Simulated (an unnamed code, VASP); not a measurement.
**Ga2O3 in VASP and in the unnamed code**

```
Ga O
1.0
     6.10700   -1.51855    0.00000
     6.10700    1.51855    0.00000
    -1.38599    0.00000    5.63001
Ga O
4 6
Direct
  0.34134 0.34134 0.68598
  0.65866 0.65866 0.31402
  0.90950 0.90950 0.20540
  0.09050 0.09050 0.79460
  0.50410 0.50410 0.74340
  0.49590 0.49590 0.25660
  0.82670 0.82670 0.43680
  0.17330 0.17330 0.56320
  0.83550 0.83550 0.89020
  0.16450 0.16450 0.10980
```

Alike in both runs: task single point; functional PBE; k mesh 4 × 4 × 2; occupations fermi-dirac, width 0.05 eV; no spin polarisation.

|  | VASP | unnamed code |
| --- | --- | --- |
| version | VASP 6.6.1 | unnamed code |
| potentials or method | VASP PAW PBE potentials, release 64 (Ga_d, O) | unnamed-code PAW |
| plane-wave cutoff (eV) | 520 | 420 |
| valence electrons in the cell | 88 | 88 |

```tsv
	VASP	unnamed code	unnamed code less VASP
gap on the k mesh at the Fermi level (eV)	2.42	2.44	+0.015
least direct gap on the mesh (eV)	2.44	2.45	+0.013
pressure (GPa)	10.2	9.5	-0.64
traceless stress, the component that is largest in VASP (GPa)	0.86	0.76	-0.103
rms of the force components (eV/Å)	0.086	0.081	-0.0052
```

Atom by atom the forces differ by 0.010 eV/Å (rms over components). The functional is the same, so the differences come from potentials, cutoffs and numerics.

The k mesh is coarse, so the values compare programs but aren't converged.

Time and hardware:

- unnamed code: 3.3 s of wall time on 2 threads of an Arm Neoverse V1, started by `dft run input.yaml --threads 2 --pin off --max-ram 5120MiB --backend cpu --events-out ev --progress --plain --runs-dir out`.

Each time is that of a single run on a shared host, so it is rough. A run may also have computed things that aren't shown. The unnamed code was a development build.
